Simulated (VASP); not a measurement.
# Tm (Fm-3m) in VASP: notebook

The runs below take Tm through single point, with PBE, PBEsol.

Program: VASP 6.6.1. These are calculated values, not measurements. Logs are shortened: lines on timing, memory, paths and dates and some standing lists are left out, and cuts for length are marked.

## Step 1: The cell of the first run

The structure is cubic, space group Fm-3m (No. 225). The conventional cell has a = 5.151 Å, b = 5.151 Å, c = 5.151 Å, α = 90.00°, β = 90.00°, γ = 90.00°. Tm (site symmetry m-3m) has 12 Tm at 3.64 Å within 4.8 Å.

This isn't the form of Tm at room conditions, which is hcp.

## Step 2: Single point, PBE, collinear spin, ferromagnetic start (34.17 Å³/atom)

Contents of INCAR:

```
  PREC = Accurate
  ENCUT = 520
  EDIFF = 1E-7
  ISMEAR = -1
  SIGMA = 0.05
  LREAL = F
  LASPH = T
  NELM = 150
  ALGO = Normal
  ISIF = 2
  LWAVE = F
  LCHARG = F
  ISPIN = 2
  MAGMOM = 2
  LORBIT = 11
  LMAXMIX = 6
  GGA = PE
  NBANDS = 22
```

Contents of KPOINTS:

```
Automatic mesh
0
Gamma
  15 15 15
```

Contents of POSCAR:

```
Tm
1.0
    0.0000000000      2.5755240278      2.5755240278
    2.5755240278      0.0000000000      2.5755240278
    2.5755240278      2.5755240278      0.0000000000
Tm
1
Direct
    0.0000000000      0.0000000000      0.0000000000
```

Potentials or basis: VASP PAW PBE potentials, release 64 (Tm).

Command:

```
$ cat potpaw_PBE.64/Tm/POTCAR > POTCAR
$ mpirun -np 1 vasp_std > vasp.out
```

OUTCAR:

```text
PREC = Accurate
   ENCUT = 520
   EDIFF = 1E-7
   ISMEAR = -1
   LREAL = F
   LASPH = T
   NELM = 150
   ISIF = 2
   ISPIN = 2
   LORBIT = 11
   GGA = PE

 ion  position               nearest neighbor table
   1  0.000  0.000  0.000-

  LATTYP: Found a face centered cubic cell.
 ALAT       =     5.1510480556

  Lattice vectors:

 A1 = (   0.0000000000,   2.5755240278,   2.5755240278)
 A2 = (   2.5755240278,   0.0000000000,   2.5755240278)
 A3 = (   2.5755240278,   2.5755240278,   0.0000000000)

Analysis of symmetry for initial positions (statically):
=====================================================================
 Subroutine PRICEL returns:
 Original cell was already a primitive cell.

 Routine SETGRP: Setting up the symmetry group for a
 face centered cubic supercell.

 Subroutine GETGRP returns: Found 48 space group operations
 (whereof 48 operations were pure point group operations)
 out of a pool of 48 trial point group operations.

The static configuration has the point symmetry O_h .

Analysis of symmetry for dynamics (positions and initial velocities):
=====================================================================
 Subroutine PRICEL returns:
 Original cell was already a primitive cell.

 Routine SETGRP: Setting up the symmetry group for a
 face centered cubic supercell.

 Subroutine GETGRP returns: Found 48 space group operations
 (whereof 48 operations were pure point group operations)
 out of a pool of 48 trial point group operations.

The dynamic configuration has the point symmetry O_h .

Analysis of structural, dynamic, and magnetic symmetry:
=====================================================================
 Subroutine PRICEL returns:
 Original cell was already a primitive cell.

 Routine SETGRP: Setting up the symmetry group for a
 face centered cubic supercell.

 Subroutine GETGRP returns: Found 48 space group operations
 (whereof 48 operations were pure point group operations)
 out of a pool of 48 trial point group operations.

The overall configuration has the point symmetry O_h .

 Subroutine INISYM returns: Found 48 space group operations
 (whereof 48 operations are pure point group operations),
 and found     1 'primitive' translations

----------------------------------------------------------------------------------------

                                     Primitive cell

[... 99 lines left out ...]
   NELECT =      23.0000    total number of electrons
   NUPDOWN=      -1.0000    fix difference up-down
   EMIN   =  10.00;   EMAX   =-10.00  energy-range for DOS
   EFERMI =   0.00;   METHOD = LEGACY
   ISMEAR =    -1;   SIGMA  =   0.05  broadening in eV -4-tet -1-fermi 0-gaus
   EFERMI_NEDOS =   21; number of points for ismear=-14 and -15
   IALGO  =     38    algorithm
   IMIX   =      4    mixing-type and parameters
     AMIX     =   0.40;   BMIX     =  1.00
     AMIX_MAG =   1.60;   BMIX_MAG =  1.00
  volume/ion in A,a.u.               =      34.17       230.58
  Fermi-wavevector in a.u.,A,eV,Ry     =   1.434746  2.711278 28.007559  2.058497
  Thomas-Fermi vector in A             =   2.554121
   LORBIT       =     11    0 simple, 1 ext, 2 COOP (PROOUT), +10 PAW based schemes
   GGA     = PE    functional components
   LHFCALC =     F    Hartree Fock is set to
   AEXX    =    0.0000 exact exchange contribution
   IVDW    =     0    specifies the selected vdW correction
   LEPSILON=     F    determine dielectric tensor
   LRPA    =     F    only Hartree local field effects (RPA)
 spin polarized calculation
  energy-cutoff  :      520.00
  volume of cell :       34.17
 maximum number of plane-waves:       941
   NGX = 13   NGY = 13   NGZ = 13

 number of electron      23.0000010 magnetization       1.0116019

 Free energy of the ion-electron system (eV)
  ---------------------------------------------------
  ext. energy  EPLUGINS =         0.00000000
  ---------------------------------------------------
  free energy    TOTEN  =        -4.04451583 eV

  energy without entropy =       -3.96152853  energy(sigma->0) =       -4.00302218

 E-fermi :   1.8774     XC(G=0):  -9.6891

 val. band max:        1.8753120865   @ k =   0.4667   0.2000   0.0000
 cond. band min:       1.8778202985   @ k =  -0.4000   0.3333   0.0667
 fundamental gap:      0.0025082120
 Fermi energy:         1.8773615977

 spin component 1

 k-point     1 :       0.0000    0.0000    0.0000
  band No.  band energies     occupation
      1     -48.6306      1.00000
      2     -21.6586      1.00000
      3     -21.6586      1.00000
      4     -21.6586      1.00000
      5      -3.1640      1.00000
      6       0.0891      1.00000
[... 589 lines left out ...]
     21      15.4870      0.00000
     22      18.3107      0.00000

 [... further k-points ...]

 spin component 2

 k-point     1 :       0.0000    0.0000    0.0000
  band No.  band energies     occupation
      1     -48.1149      1.00000
      2     -21.3206      1.00000
      3     -21.3206      1.00000
      4     -21.3206      1.00000
      5      -3.3847      1.00000
      6       1.4962      0.99951
[... 589 lines left out ...]
     21      15.3953      0.00000
     22      18.2047      0.00000

 [... further k-points ...]

------------------------ aborting loop because EDIFF is reached ----------------------------------------

  FORCE on cell =-STRESS in cart. coord.  units (eV):
  Direction    XX          YY          ZZ          XY          YZ          ZX
  --------------------------------------------------------------------------------------
  -------------------------------------------------------------------------------------
  Total        0.0523984      0.0523984      0.0523984      0.0000000      0.0000000     -0.0000000
  in kB        2.4569827      2.4569827      2.4569827      0.0000000      0.0000000     -0.0000000
  external PRESSURE =       2.4569827 kB  Pullay stress =       0.0000000 kB

 VOLUME and BASIS-vectors are now :
 -----------------------------------------------------------------------------
  energy-cutoff  :      520.00
  volume of cell :       34.17
      direct lattice vectors                 reciprocal lattice vectors
     0.000000000  2.575524028  2.575524028    -0.194135250  0.194135250  0.194135250
     2.575524028  0.000000000  2.575524028     0.194135250 -0.194135250  0.194135250
     2.575524028  2.575524028  0.000000000     0.194135250  0.194135250 -0.194135250

 POSITION                                       TOTAL-FORCE (eV/Angst)
 -----------------------------------------------------------------------------------
      0.00000      0.00000      0.00000         0.000000      0.000000     -0.000000
 -----------------------------------------------------------------------------------
    total drift:                               -0.000000     -0.000000     -0.000000

  FREE ENERGIE OF THE ION-ELECTRON SYSTEM (eV)
  ---------------------------------------------------
  free  energy   TOTEN  =        -4.0445158295 eV

  energy  without entropy=       -3.9615285277  energy(sigma->0) =       -4.00302218

 total charge

# of ion       s       p       d       f       tot
--------------------------------------------------
    1        2.208   5.941   0.335  12.531  21.014

 magnetization (x)

# of ion       s       p       d       f       tot
--------------------------------------------------
    1        0.003  -0.039  -0.066   1.269   1.168
```

Wall time 4.7 min (1 thread of AMD EPYC 9R45 (Zen 5), shared host); peak memory 0.26 GiB.

What came out:

- Free energy: -4.0445 eV
- Pressure: 0.2 GPa
- Band gap on the k mesh: zero (filled and empty bands overlap)
- Net moment: 1.01 μB per cell
- Site moments: Tm +1.17 μB
- Valence electrons inside the program's atomic spheres: Tm 21.01

Caveat: the magnetic or orbital state may not be the lowest; spin-orbit coupling is left out, which moves the levels of the heavy elements; semilocal functionals describe open f shells poorly, which spoils levels, moments and volumes. The state reached can hang on the start; a lower one may exist.

## Step 3: Single point, PBEsol, collinear spin, ferromagnetic start

This run uses another cell than the first one, of 35.04 Å³/atom.

Contents of INCAR:

```
PREC     = Accurate       # precision mode
ENCUT    = 520            # plane-wave cutoff, eV
EDIFF    = 1E-6           # SCF threshold, eV
ISMEAR   = -1             # smearing method
SIGMA    = 0.05           # smearing width, eV
LREAL    = False          # projectors in reciprocal space
LASPH    = True           # aspherical terms in the spheres
NELM     = 150            # most SCF steps
ALGO     = Normal         # electronic algorithm
ISIF     = 2              # what is computed and relaxed
LWAVE    = False          # write WAVECAR
LCHARG   = True           # write CHGCAR
ISPIN    = 2              # spin polarisation
MAGMOM   = 2              # initial moments
LORBIT   = 11             # projections on sites
LMAXMIX  = 6              # l up to which the mixer works
GGA      = PS             # functional
LELF     = True           # ELF
LVHAR    = True         
NBANDS   = 22             # bands
```

Contents of KPOINTS:

```
regular mesh
0
Gamma
  15 15 15
```

Contents of POSCAR:

```
Tm
1.0
    0.0000000000      2.5973510668      2.5973510668
    2.5973510668      0.0000000000      2.5973510668
    2.5973510668      2.5973510668      0.0000000000
Tm
1
Direct
    0.0000000000      0.0000000000      0.0000000000
```

Potentials or basis: VASP PAW PBE potentials, release 64 (Tm).

Command:

```
$ cat potpaw_PBE.64/Tm/POTCAR > POTCAR
$ mpirun -np 1 vasp_std > vasp.out
```

Run time: 8.7 min. Hardware: 1 thread of AMD EPYC 7R43 (Zen 3), shared host; peak memory 0.25 GiB.

The run converged. Its results:

| Item | Value |
| --- | --- |
| Free energy | -4.3518 eV |
| Pressure | -2.1 GPa |
| Band gap on the k mesh | zero (filled and empty bands overlap) |
| Net moment | 1.00 μB per cell |
| Site moments | Tm +1.16 μB |
| Valence electrons inside the program's atomic spheres | Tm 21.00 |

Levels at points of the mesh, in eV from the Fermi level:
Spin up:
```
           k point  band 8  band 9  band 10  band 11  band 12  band 13  band 14  band 15  band 16  band 17
(0.00, 0.00, 0.00)   -1.22   -1.22    -0.89    -0.89    -0.89     2.77     2.77     2.77     4.90     4.90
```
Spin down:
```
           k point  band 9  band 10  band 11  band 12  band 13  band 14  band 15  band 16
(0.00, 0.00, 0.00)   -0.12    -0.11    -0.11    -0.11     2.70     2.70     2.70     4.92
```

Caveat: the magnetic or orbital state may not be the lowest; the PAW data sets were made with another functional, which shifts forces and pressure a little; spin-orbit coupling is left out, which moves the levels of the heavy elements; semilocal functionals describe open f shells poorly, which spoils levels, moments and volumes. The state reached can hang on the start; a lower one may exist.
